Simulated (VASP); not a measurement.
# LiNiOs3 (P6/mmm) in VASP: single point with PBE

Aim: the single point of LiNiOs3 with PBE.

Everything below comes from runs of VASP 6.6.1. Logs are shortened: lines on timing, memory, paths and dates and some standing lists are left out, and cuts for length are marked.

### 1 The cell of the first run

Symmetry: P6/mmm, No. 191, hexagonal system. The conventional cell has a = 4.993 Å, b = 4.993 Å, c = 3.658 Å, α = 90.00°, β = 90.00°, γ = 120.00°. Li (site symmetry 6/mmm) has 2 Ni at 1.83 Å within 2.4 Å. Within 2.4 Å of Ni (site symmetry 6/mmm) lie 2 Li at 1.83 Å. Os (site symmetry mmm) has 4 Os at 2.50 Å and 2 Li at 2.50 Å and 4 Ni at 3.09 Å within 3.3 Å.

The cell was generated, and may not be a known phase.

### 2 Single point, PBE, collinear spin, ferromagnetic start

File INCAR:

```
  PREC = Accurate
  ENCUT = 750
  EDIFF = 1E-6
  ISMEAR = 0
  SIGMA = 0.1
  LREAL = False
  LASPH = True
  NELM = 200
  ALGO = Normal
  ISIF = 2
  LWAVE = False
  LCHARG = False
  ISPIN = 2
  MAGMOM = 0 2 0 0 0
  LORBIT = 11
  LMAXMIX = 4
  GGA = PE
  NBANDS = 30
  GGA_COMPAT = False
```

File KPOINTS:

```
regular mesh
0
Gamma
  6 6 4
```

File POSCAR:

```
LiNiOs3
1.0
    4.9931667516     -0.0000000034      0.0000000000
   -2.4965833729      4.3242092539      0.0000000000
    0.0000000000      0.0000000000      3.6582465041
Li Ni Os
1 1 3
Direct
    0.0000000000      0.0000000000      0.5000000000
    0.0000000000      0.0000000000      0.0000000000
    0.5000000000      0.0000000000      0.5000000000
    0.0000000000      0.5000000000      0.5000000000
    0.5000000000      0.5000000000      0.5000000000
```

Potentials or basis: VASP PAW PBE potentials, release 64 (Li_sv, Ni, Os).

Command:

```console
$ cat potpaw_PBE.64/Li_sv/POTCAR potpaw_PBE.64/Ni/POTCAR potpaw_PBE.64/Os/POTCAR > POTCAR
$ mpirun -np 1 vasp_std > vasp.out
```

OUTCAR:

```text
PREC = Accurate
   ENCUT = 750
   EDIFF = 1E-6
   ISMEAR = 0
   LREAL = False
   LASPH = True
   NELM = 200
   ISIF = 2
   ISPIN = 2
   LORBIT = 11
   GGA = PE

 ion  position               nearest neighbor table
   1  0.000  0.000  0.500-   2 1.83   2 1.83   5 2.50   5 2.50   3 2.50   3 2.50   4 2.50   4 2.50

   2  0.000  0.000  0.000-   1 1.83   1 1.83   5 3.09   5 3.09   5 3.09   5 3.09   3 3.09   3 3.09
                             3 3.09   3 3.09   4 3.09   4 3.09   4 3.09   4 3.09
   3  0.500  0.000  0.500-   4 2.50   4 2.50   1 2.50   1 2.50   5 2.50   5 2.50   2 3.09   2 3.09
                             2 3.09   2 3.09
   4  0.000  0.500  0.500-   3 2.50   3 2.50   5 2.50   5 2.50   1 2.50   1 2.50   2 3.09   2 3.09
                             2 3.09   2 3.09
   5  0.500  0.500  0.500-   1 2.50   1 2.50   4 2.50   4 2.50   3 2.50   3 2.50   2 3.09   2 3.09
                             2 3.09   2 3.09

  LATTYP: Found a hexagonal cell.
 ALAT       =     4.9931667516
 C/A-ratio  =     0.7326505775

  Lattice vectors:

 A1 = (   4.9931667516,  -0.0000000034,   0.0000000000)
 A2 = (  -2.4965833729,   4.3242092539,   0.0000000000)
 A3 = (   0.0000000000,   0.0000000000,   3.6582465041)

Analysis of symmetry for initial positions (statically):
=====================================================================
 Subroutine PRICEL returns:
 Original cell was already a primitive cell.

 Routine SETGRP: Setting up the symmetry group for a
 hexagonal supercell.

 Subroutine GETGRP returns: Found 24 space group operations
 (whereof 24 operations were pure point group operations)
 out of a pool of 24 trial point group operations.

The static configuration has the point symmetry D_6h.

Analysis of symmetry for dynamics (positions and initial velocities):
=====================================================================
 Subroutine PRICEL returns:
 Original cell was already a primitive cell.

 Routine SETGRP: Setting up the symmetry group for a
 hexagonal supercell.

 Subroutine GETGRP returns: Found 24 space group operations
 (whereof 24 operations were pure point group operations)
 out of a pool of 24 trial point group operations.

The dynamic configuration has the point symmetry D_6h.

Analysis of structural, dynamic, and magnetic symmetry:
=====================================================================
 Subroutine PRICEL returns:
 Original cell was already a primitive cell.

 Routine SETGRP: Setting up the symmetry group for a
 hexagonal supercell.

 Subroutine GETGRP returns: Found 24 space group operations
[... 136 lines left out ...]
 spin polarized calculation
 Gauss-broadening in eV      SIGMA  =   0.10
  energy-cutoff  :      750.00
  volume of cell :       78.99
 maximum number of plane-waves:      3700
 NGX is ok and might be reduce to    48

 number of electron      36.9999997 magnetization       0.0017862

 Free energy of the ion-electron system (eV)
  ---------------------------------------------------
  ext. energy  EPLUGINS =         0.00000000
  ---------------------------------------------------
  free energy    TOTEN  =       -33.10406093 eV

  energy without entropy =      -33.07044840  energy(sigma->0) =      -33.08725467

 E-fermi :   5.3558     XC(G=0): -11.7368

 val. band max:        5.3531621646   @ k =   0.1667  -0.0000   0.2500
 cond. band min:       5.4103834499   @ k =   0.5000  -0.0000   0.2500
 fundamental gap:      0.0572212853
 Fermi energy:         5.3558291301

 spin component 1

 k-point     1 :       0.0000    0.0000    0.0000
  band No.  band energies     occupation
      1     -39.6183      1.00000
      2      -3.0146      1.00000
      3      -0.9384      1.00000
      4      -0.0199      1.00000
      5      -0.0199      1.00000
      6       1.1068      1.00000
[... 682 lines left out ...]
     29      15.9149      0.00000
     30      15.9149      0.00000
 Fermi energy:         5.3558291301

 spin component 2

 k-point     1 :       0.0000    0.0000    0.0000
  band No.  band energies     occupation
      1     -39.6183      1.00000
      2      -3.0145      1.00000
      3      -0.9383      1.00000
      4      -0.0198      1.00000
      5      -0.0198      1.00000
      6       1.1069      1.00000
[... 682 lines left out ...]
     29      15.9150      0.00000
     30      15.9150      0.00000

------------------------ aborting loop because EDIFF is reached ----------------------------------------

  FORCE on cell =-STRESS in cart. coord.  units (eV):
  Direction    XX          YY          ZZ          XY          YZ          ZX
  --------------------------------------------------------------------------------------
  -------------------------------------------------------------------------------------
  Total       -0.1049537     -0.1049537      0.2719695      0.0000000     -0.0000000      0.0000000
  in kB       -2.1288863     -2.1288863      5.5166454      0.0000000     -0.0000000      0.0000000
  external PRESSURE =       0.4196243 kB  Pullay stress =       0.0000000 kB

 VOLUME and BASIS-vectors are now :
 -----------------------------------------------------------------------------
  energy-cutoff  :      750.00
  volume of cell :       78.99
      direct lattice vectors                 reciprocal lattice vectors
     4.993166752 -0.000000003  0.000000000     0.200273704  0.115628077  0.000000000
    -2.496583373  4.324209254  0.000000000     0.000000000  0.231256154  0.000000000
     0.000000000  0.000000000  3.658246504     0.000000000  0.000000000  0.273355007

 POSITION                                       TOTAL-FORCE (eV/Angst)
 -----------------------------------------------------------------------------------
      0.00000      0.00000      1.82912         0.000000      0.000000      0.000000
      0.00000      0.00000      0.00000         0.000000      0.000000      0.000000
      2.49658     -0.00000      1.82912         0.000000      0.000000      0.000000
     -1.24829      2.16210      1.82912        -0.000000      0.000000      0.000000
      1.24829      2.16210      1.82912         0.000000      0.000000      0.000000
 -----------------------------------------------------------------------------------
    total drift:                                0.000000      0.000000     -0.000000

  FREE ENERGIE OF THE ION-ELECTRON SYSTEM (eV)
  ---------------------------------------------------
  free  energy   TOTEN  =       -33.1040609350 eV

  energy  without entropy=      -33.0704484026  energy(sigma->0) =      -33.08725467

 total charge

# of ion       s       p       d       tot
------------------------------------------
    1        2.099   0.252   0.000   2.351
    2        0.362   0.276   8.435   9.073
    3        0.684   0.540   5.958   7.181
    4        0.684   0.540   5.958   7.181
    5        0.684   0.540   5.958   7.181
--------------------------------------------------
tot          4.513   2.147  26.308  32.968

 magnetization (x)

# of ion       s       p       d       tot
------------------------------------------
    1       -0.000  -0.000   0.000  -0.000
    2       -0.000  -0.000   0.001   0.001
    3        0.000  -0.000   0.000   0.000
    4        0.000  -0.000   0.000   0.000
    5        0.000  -0.000   0.000   0.000
--------------------------------------------------
tot          0.000  -0.000   0.001   0.001
```

stdout:

```text
POSCAR found type information on POSCAR LiNiOs
 POSCAR found :  3 types and       5 ions
 scaLAPACK will be used
 LDA part: xc-table for (Slater+PW92), standard interpolation
 POSCAR, INCAR and KPOINTS ok, starting setup
 FFT: planning ... GRIDC
 FFT: planning ... GRID_SOFT
 FFT: planning ... GRID
 WAVECAR not read
 entering main loop
```

Wall time 8.5 min (1 thread of Intel Xeon 8259CL, shared host); peak memory 0.43 GiB.

Results:

```yaml
Free_energy: -33.1041 eV
Pressure: 0.0 GPa
Net_moment: 0.00 μB per cell
Valence_electrons_inside_the_program's_atomic_spheres: Li 2.35; Ni 9.07; Os 7.18
```

Caveat: the k points lie up to 0.43 Å⁻¹ apart; the moments typed at the start vanished in this run; spin-orbit coupling is left out, which moves the levels of the heavy elements.
